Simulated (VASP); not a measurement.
# CoSi2 (Fm-3m) in VASP: further runs

CoSi2 is run at these levels: PBE+D3(BJ); tasks: single point, relaxation of cell and atoms.

Everything below comes from runs of VASP 6.6.1. Logs are shortened: lines on timing, memory, paths and dates and some standing lists are left out, and cuts for length are marked.

### Step 1. The cell of the first run

Symmetry: Fm-3m, No. 225, cubic system. Conventional cell: a = 5.304 Å, b = 5.304 Å, c = 5.304 Å, α = 90.00°, β = 90.00°, γ = 90.00°. Within 3.0 Å of Co (site symmetry m-3m) lie 8 Si at 2.30 Å. Si (site symmetry -43m) has 4 Co at 2.30 Å and 6 Si at 2.65 Å within 3.0 Å.

### Step 2. Single point, PBE+D3(BJ)

Contents of INCAR:

```
ALGO = Normal
EDIFF = 1E-6
ENCUT = 600
GGA = PE
GGA_COMPAT = False
ISIF = 2
ISMEAR = 0
IVDW = 12
LASPH = True
LCHARG = False
LREAL = False
LWAVE = False
NBANDS = 16
NELM = 120
PREC = Accurate
SIGMA = 0.1
```

Contents of KPOINTS:

```
k-points
0
Gamma
  14 14 14
```

Contents of POSCAR:

```
CoSi2
1.0
    0.0000000000      2.6520857520      2.6520857520
    2.6520857520      0.0000000000      2.6520857520
    2.6520857520      2.6520857520      0.0000000000
Co Si
1 2
Direct
    0.0000000000      0.0000000000      0.0000000000
    0.2500000000      0.2500000000      0.2500000000
    0.7500000000      0.7500000000      0.7500000000
```

Potentials or basis: VASP PAW PBE potentials, release 64 (Co, Si).

On the command line:

```bash
cat potpaw_PBE.64/Co/POTCAR potpaw_PBE.64/Si/POTCAR > POTCAR
mpirun -np 1 vasp_std > vasp.out
```

OUTCAR:

```text
EDIFF = 1E-6
   ENCUT = 600
   GGA = PE
   ISIF = 2
   ISMEAR = 0
   IVDW = 12
   LASPH = True
   LREAL = False
   NELM = 120
   PREC = Accurate
 IVDW          = 12

 ion  position               nearest neighbor table
   1  0.000  0.000  0.000-   2 2.30   3 2.30   3 2.30   3 2.30   3 2.30   2 2.30   2 2.30   2 2.30

   2  0.250  0.250  0.250-   1 2.30   1 2.30   1 2.30   1 2.30   3 2.65   3 2.65   3 2.65   3 2.65
                             3 2.65   3 2.65
   3  0.750  0.750  0.750-   1 2.30   1 2.30   1 2.30   1 2.30   2 2.65   2 2.65   2 2.65   2 2.65
                             2 2.65   2 2.65

  LATTYP: Found a face centered cubic cell.
 ALAT       =     5.3041715040

  Lattice vectors:

 A1 = (   0.0000000000,   2.6520857520,   2.6520857520)
 A2 = (   2.6520857520,   0.0000000000,   2.6520857520)
 A3 = (   2.6520857520,   2.6520857520,   0.0000000000)

Analysis of symmetry for initial positions (statically):
=====================================================================
 Subroutine PRICEL returns:
 Original cell was already a primitive cell.

 Routine SETGRP: Setting up the symmetry group for a
 face centered cubic supercell.

 Subroutine GETGRP returns: Found 48 space group operations
 (whereof 48 operations were pure point group operations)
 out of a pool of 48 trial point group operations.

The static configuration has the point symmetry O_h .

Analysis of symmetry for dynamics (positions and initial velocities):
=====================================================================
 Subroutine PRICEL returns:
 Original cell was already a primitive cell.

 Routine SETGRP: Setting up the symmetry group for a
 face centered cubic supercell.

 Subroutine GETGRP returns: Found 48 space group operations
 (whereof 48 operations were pure point group operations)
 out of a pool of 48 trial point group operations.

The dynamic configuration has the point symmetry O_h .

 Subroutine INISYM returns: Found 48 space group operations
 (whereof 48 operations are pure point group operations),
 and found     1 'primitive' translations

----------------------------------------------------------------------------------------

                                     Primitive cell

  volume of cell :      37.3072

  direct lattice vectors                    reciprocal lattice vectors
     0.000000000  2.652085752  2.652085752    -0.188530857  0.188530857  0.188530857
     2.652085752  0.000000000  2.652085752     0.188530857 -0.188530857  0.188530857
     2.652085752  2.652085752  0.000000000     0.188530857  0.188530857 -0.188530857

  length of vectors
     3.750615639  3.750615639  3.750615639     0.326545023  0.326545023  0.326545023

  position of ions in fractional coordinates (direct lattice)
     0.000000000  0.000000000  0.000000000
     0.250000000  0.250000000  0.250000000
     0.750000000  0.750000000  0.750000000

  ion indices of the primitive-cell ions
   primitive index   ion index
                 1           1
                 2           2
                 3           3

----------------------------------------------------------------------------------------

 KPOINTS: k-points

Automatic generation of k-mesh.
 Grid dimensions read from file:
 generate k-points for:   14   14   14

 Generating k-lattice:

  Cartesian coordinates                     Fractional coordinates (reciprocal lattice)
    -0.013466490  0.013466490  0.013466490     0.071428571  0.000000000  0.000000000
     0.013466490 -0.013466490  0.013466490     0.000000000  0.071428571  0.000000000
     0.013466490  0.013466490 -0.013466490     0.000000000  0.000000000  0.071428571

  Length of vectors
     0.023324645  0.023324645  0.023324645

  Shift w.r.t. Gamma in fractional coordinates (k-lattice)
     0.000000000  0.000000000  0.000000000

 Subroutine IBZKPT returns following result:
 ===========================================

 Found    104 irreducible k-points:

 Following reciprocal coordinates:
            Coordinates               Weight
  0.000000  0.000000  0.000000      1.000000
  0.071429  0.000000  0.000000      8.000000
  0.142857  0.000000  0.000000      8.000000
  0.214286  0.000000  0.000000      8.000000
  0.285714  0.000000  0.000000      8.000000
  0.357143  0.000000  0.000000      8.000000
[... 16 lines left out ...]
  0.214286  0.142857  0.000000     24.000000
  0.285714  0.142857  0.000000     24.000000
 [... further k-points ...]
   k-points           NKPTS =    104   k-points in BZ     NKDIM =    104   number of bands    NBANDS=     16
   number of dos      NEDOS =    301   number of ions     NIONS =      3
   total plane-waves  NPLWV =  27000
   dimension x,y,z NGX =    30 NGY =   30 NGZ =   30
   dimension x,y,z NGXF=    60 NGYF=   60 NGZF=   60
   ions per type =               1   2
   NGX,Y,Z   is equivalent  to a cutoff of  13.30, 13.30, 13.30 a.u.
   NGXF,Y,Z  is equivalent  to a cutoff of  26.59, 26.59, 26.59 a.u.
 SYSTEM =  unknown system
   PREC   = accura    normal or accurate (medium, high low for compatibility)
   ISTART =      0    job   : 0-new  1-cont  2-samecut
   ICHARG =      2    charge: 1-file 2-atom 10-const
   ISPIN  =      1    spin polarized calculation?
   LNONCOLLINEAR =      F non collinear calculations
   LSORBIT =      F    spin-orbit coupling
   LASPH  =      T    aspherical Exc in radial PAW
   ENCUT  =  600.0 eV  44.10 Ry    6.64 a.u.   7.49  7.49  7.49*2*pi/ulx,y,z
   NELM   =    120;   NELMIN=  2; NELMDL= -5     # of ELM steps
   EDIFF  = 0.1E-05   stopping-criterion for ELM
   LREAL  =      F    real-space projection
   EDIFFG = 0.1E-04   stopping-criterion for IOM
   NSW    =      0    number of steps for IOM
   IBRION =     -1    ionic relax: 0-MD 1-quasi-New 2-CG
   NFREE  =      0    steps in history (QN), initial steepest desc. (CG)
   ISIF   =      2    stress and relaxation
   ISYM   =      2    0-nonsym 1-usesym 2-fastsym
   POTIM  = 0.5000    time-step for ionic-motion
   TEBEG  =    0.0;   TEEND  =   0.0 temperature during run
   PSTRESS=    0.0 pullay stress
   NELECT =      17.0000    total number of electrons
   NUPDOWN=      -1.0000    fix difference up-down
   EMIN   =  10.00;   EMAX   =-10.00  energy-range for DOS
   EFERMI =   0.00;   METHOD = LEGACY
   ISMEAR =     0;   SIGMA  =   0.10  broadening in eV -4-tet -1-fermi 0-gaus
   EFERMI_NEDOS =   21; number of points for ismear=-14 and -15
   IALGO  =     38    algorithm
   IMIX   =      4    mixing-type and parameters
     AMIX     =   0.40;   BMIX     =  1.00
     AMIX_MAG =   1.60;   BMIX_MAG =  1.00
  volume/ion in A,a.u.               =      12.44        83.92
  Fermi-wavevector in a.u.,A,eV,Ry     =   1.259777  2.380633 21.592954  1.587037
  Thomas-Fermi vector in A             =   2.393320
   LORBIT       =      0    0 simple, 1 ext, 2 COOP (PROOUT), +10 PAW based schemes
   GGA     = PE    functional components
   LHFCALC =     F    Hartree Fock is set to
   AEXX    =    0.0000 exact exchange contribution
   IVDW    =    12    specifies the selected vdW correction
   LEPSILON=     F    determine dielectric tensor
   LRPA    =     F    only Hartree local field effects (RPA)
 non-spin polarized calculation
 Gauss-broadening in eV      SIGMA  =   0.10
  energy-cutoff  :      600.00
  volume of cell :       37.31
 maximum number of plane-waves:      1267
 NGX is ok and might be reduce to    30
   NGX = 15   NGY = 15   NGZ = 15

 number of electron      17.0000000 magnetization

 Free energy of the ion-electron system (eV)
  ---------------------------------------------------
  ext. energy  EPLUGINS =         0.00000000
  ---------------------------------------------------
  free energy    TOTEN  =       -19.27675214 eV

  energy without entropy =      -19.27169718  energy(sigma->0) =      -19.27422466

 E-fermi :  10.5040     XC(G=0): -11.8810

 val. band max:       10.5040083903   @ k =   0.4286   0.2143   0.0714
 cond. band min:      10.5141689202   @ k =   0.3571   0.0714   0.0000
 fundamental gap:      0.0101605299
 Fermi energy:        10.5040480625

 k-point     1 :       0.0000    0.0000    0.0000
  band No.  band energies     occupation
      1      -2.8614      2.00000
      2       6.2811      2.00000
      3       6.2811      2.00000
      4       6.2811      2.00000
      5       8.4858      2.00000
      6       8.4858      2.00000
[... 8 lines left out ...]
     15      16.2865      0.00000
     16      16.2865      0.00000

 k-point     2 :       0.0714    0.0000    0.0000
  band No.  band energies     occupation
      1      -2.7822      2.00000
      2       6.0938      2.00000
      3       6.3096      2.00000
      4       6.3096      2.00000
      5       8.4613      2.00000
      6       8.4613      2.00000
[... 8 lines left out ...]
     15      15.9916      0.00000
     16      16.1398      0.00000

 k-point     3 :       0.1429    0.0000    0.0000
  band No.  band energies     occupation
      1      -2.5454      2.00000
      2       5.5763      2.00000
      3       6.3898      2.00000
      4       6.3898      2.00000
      5       8.4024      2.00000
      6       8.4024      2.00000
[... 8 lines left out ...]
     15      15.8891      0.00000
     16      16.5670      0.00000

 k-point     4 :       0.2143    0.0000    0.0000
  band No.  band energies     occupation
      1      -2.1547      2.00000
      2       4.8139      2.00000
      3       6.5046      2.00000
      4       6.5046      2.00000
      5       8.3494      2.00000
      6       8.3494      2.00000
[... 8 lines left out ...]
     15      16.7166      0.00000
     16      17.6565      0.00000

 k-point     5 :       0.2857    0.0000    0.0000
  band No.  band energies     occupation
      1      -1.6161      2.00000
      2       3.8860      2.00000
      3       6.6240      2.00000
      4       6.6240      2.00000
      5       8.3559      2.00000
      6       8.3559      2.00000
[... 8 lines left out ...]
     15      17.7938      0.00000
     16      18.6973      0.00000

 k-point     6 :       0.3571    0.0000    0.0000
  band No.  band energies     occupation
      1      -0.9405      2.00000
      2       2.8708      2.00000
      3       6.7146      2.00000
      4       6.7146      2.00000
      5       8.4649      2.00000
      6       8.4649      2.00000
[... 8 lines left out ...]
     15      18.9923      0.00000
     16      19.7999      0.00000
[... 267 lines left out ...]
 k-point    21 :      -0.0714    0.0714    0.0000
  band No.  band energies     occupation
      1      -2.6504      2.00000
      2       5.8435      2.00000
      3       6.2795      2.00000
      4       6.3906      2.00000
      5       8.3613      2.00000
      6       8.4841      2.00000
[... 8 lines left out ...]
     15      16.2012      0.00000
     16      16.5399      0.00000

 k-point    22 :       0.1429    0.1429    0.0000
  band No.  band energies     occupation
      1      -2.4401      2.00000
      2       5.6680      2.00000
      3       6.3063      2.00000
      4       6.3063      2.00000
      5       8.0711      2.00000
      6       8.5937      2.00000
[... 8 lines left out ...]
     15      17.0358      0.00000
     16      17.0358      0.00000

 k-point    23 :       0.2143    0.1429    0.0000
  band No.  band energies     occupation
      1      -2.1533      2.00000
      2       5.2381      2.00000
      3       6.3462      2.00000
      4       6.3864      2.00000
      5       7.8432      2.00000
      6       8.6332      2.00000
[... 8 lines left out ...]
     15      17.9234      0.00000
     16      18.0567      0.00000

 k-point    24 :       0.2857    0.1429    0.0000
  band No.  band energies     occupation
      1      -1.7153      2.00000
      2       4.5434      2.00000
      3       6.4262      2.00000
      4       6.4998      2.00000
      5       7.6460      2.00000
      6       8.6733      2.00000
[... 8 lines left out ...]
     15      18.9409      0.00000
     16      19.2375      0.00000

 [... further k-points ...]

------------------------ aborting loop because EDIFF is reached ----------------------------------------

 Edisp (eV)   -1.36690

 E8    (eV) :    -0.5755

  FORCE on cell =-STRESS in cart. coord.  units (eV):
  Direction    XX          YY          ZZ          XY          YZ          ZX
  --------------------------------------------------------------------------------------
  -------------------------------------------------------------------------------------
  Total      -0.04170    -0.04170    -0.04170     0.00000     0.00000     0.00000
  in kB      -1.79092    -1.79092    -1.79092     0.00000     0.00000     0.00000
  external pressure =       -1.79 kB  Pullay stress =        0.00 kB

 VOLUME and BASIS-vectors are now :
 -----------------------------------------------------------------------------
  energy-cutoff  :      600.00
  volume of cell :       37.31
      direct lattice vectors                 reciprocal lattice vectors
     0.000000000  2.652085752  2.652085752    -0.188530857  0.188530857  0.188530857
     2.652085752  0.000000000  2.652085752     0.188530857 -0.188530857  0.188530857
     2.652085752  2.652085752  0.000000000     0.188530857  0.188530857 -0.188530857

 POSITION                                       TOTAL-FORCE (eV/Angst)
 -----------------------------------------------------------------------------------
      0.00000      0.00000      0.00000         0.000000      0.000000      0.000000
      1.32604      1.32604      1.32604        -0.000000     -0.000000     -0.000000
      3.97813      3.97813      3.97813         0.000000      0.000000      0.000000
 -----------------------------------------------------------------------------------
    total drift:                                0.000000     -0.000000     -0.000000

  FREE ENERGIE OF THE ION-ELECTRON SYSTEM (eV)
  ---------------------------------------------------
  free  energy   TOTEN  =       -20.6436566614 eV

  energy  without entropy=      -20.6386017079  energy(sigma->0) =      -20.64112918
```

Wall time 82 s (1 thread of Intel Xeon Platinum 8259CL at 2.50GHz (Skylake/Cascade Lake), shared host); peak memory 0.23 GiB.

What came out:

| Quantity | Value |
| --- | --- |
| Free energy | -20.6437 eV |
| Pressure | -0.2 GPa |
| Band gap on the k mesh | zero (an odd number of electrons rules out a gap without spin polarisation) |
| Dispersion energy per atom | -0.456 eV |

Levels at points of the mesh, in eV from the Fermi level:
```csv
k point,band 6,band 7,band 8,band 9,band 10,band 11,band 12,band 13
"(0.00, 0.00, 0.00)",-2.02,1.04,3.44,3.44,3.44,3.51,3.51,3.51
"(0.50, 0.00, 0.00)",-1.72,-1.72,-0.50,-0.50,2.78,3.48,3.48,4.59
"(0.50, 0.50, 0.00)",-2.05,-2.05,-2.01,-1.41,1.68,2.93,8.57,9.87
```

Caveat: the run has no spin polarisation.

### Step 3. Relaxation of cell and atoms, PBE+D3(BJ)

This run uses another cell than the first one, of 12.83 Å³/atom.

Contents of INCAR:

```
SYSTEM = CoSi2
ALGO = Normal
EDIFF = 1E-7
EDIFFG = -0.005
ENCUT = 600
GGA = PE
GGA_COMPAT = .False.
IBRION = 2
ISIF = 3
ISMEAR = 0
IVDW = 12
LASPH = .True.
LCHARG = .False.
LREAL = .False.
LWAVE = .False.
NELM = 120
NELMIN = 4
NSW = 70
PREC = Accurate
SIGMA = 0.1
```

Contents of KPOINTS:

```
k-points
0
Gamma
  14 14 14
  0 0 0
```

Contents of POSCAR:

```
CoSi2
1.0
    0.0000000000      2.6799219270      2.6799219270
    2.6799219270      0.0000000000      2.6799219270
    2.6799219270      2.6799219270      0.0000000000
Co Si
1 2
Direct
    0.0000000000      0.0000000000      0.0000000000
    0.2500000000      0.2500000000      0.2500000000
    0.7500000000      0.7500000000      0.7500000000
```

Potentials or basis: VASP PAW PBE potentials, release 64 (Co, Si).

On the command line:

```bash
cat potpaw_PBE.64/Co/POTCAR potpaw_PBE.64/Si/POTCAR > POTCAR
mpirun -np 1 vasp_std > vasp.out
```

Wall time 2.6 min (1 thread of Intel Xeon Platinum 8259CL at 2.50GHz (Skylake/Cascade Lake), shared host); peak memory 0.23 GiB.

The run converged. Its results:

| Property | Result |
| --- | --- |
| Free energy | -20.6439 eV |
| Relaxed volume | 12.42 Å³/atom |
| Relaxed cell | a = 3.749 Å, b = 3.749 Å, c = 3.749 Å, α = 60.00°, β = 60.00°, γ = 60.00° |
| Space group after relaxing (to 0.1 Å) | Fm-3m (No. 225) |
| Energy gained by relaxing | 7.7 meV/atom |
| Ionic steps | 3 |
| Pressure after relaxing | 0.0 GPa |
| Band gap on the k mesh | zero (an odd number of electrons rules out a gap without spin polarisation) |
| Dispersion energy per atom | -0.456 eV |

The path:
| step | energy change (eV) | largest force (eV/Å) | pressure (GPa) | volume (Å³) |
| --- | --- | --- | --- | --- |
| 1 | 0.0000 | 0.0000 | -5.85 | 38.49 |
| 2 | 0.0074 | 0.0000 | 7.66 | 35.94 |
| 3 | -0.0232 | 0.0000 | -0.02 | 37.27 |

Final structure:
```
Co Si
1.0
     0.00000    2.65129    2.65129
     2.65129    0.00000    2.65129
     2.65129    2.65129    0.00000
Co Si
1 2
Cartesian
  0.0000 0.0000 0.0000
  1.3256 1.3256 1.3256
  3.9769 3.9769 3.9769
```

Levels at points of the mesh, in eV from the Fermi level:
| k point | band 7 | band 8 | band 9 | band 10 | band 11 | band 12 |
| --- | --- | --- | --- | --- | --- | --- |
| (0.00, 0.00, 0.00) | 1.05 | 3.44 | 3.44 | 3.44 | 3.52 | 3.52 |
| (0.50, 0.00, 0.00) | -1.72 | -0.50 | -0.50 | 2.78 | 3.49 | 3.49 |
| (0.50, 0.50, 0.00) | -2.05 | -2.01 | -1.41 | 1.68 | 2.93 | 8.57 |

Caveat: the run has no spin polarisation. Spin polarisation is off, so any magnetic state and its effect on volume and gap are missing.

The gap in the log of VASP goes by the Fermi energy; the results here count the filled bands.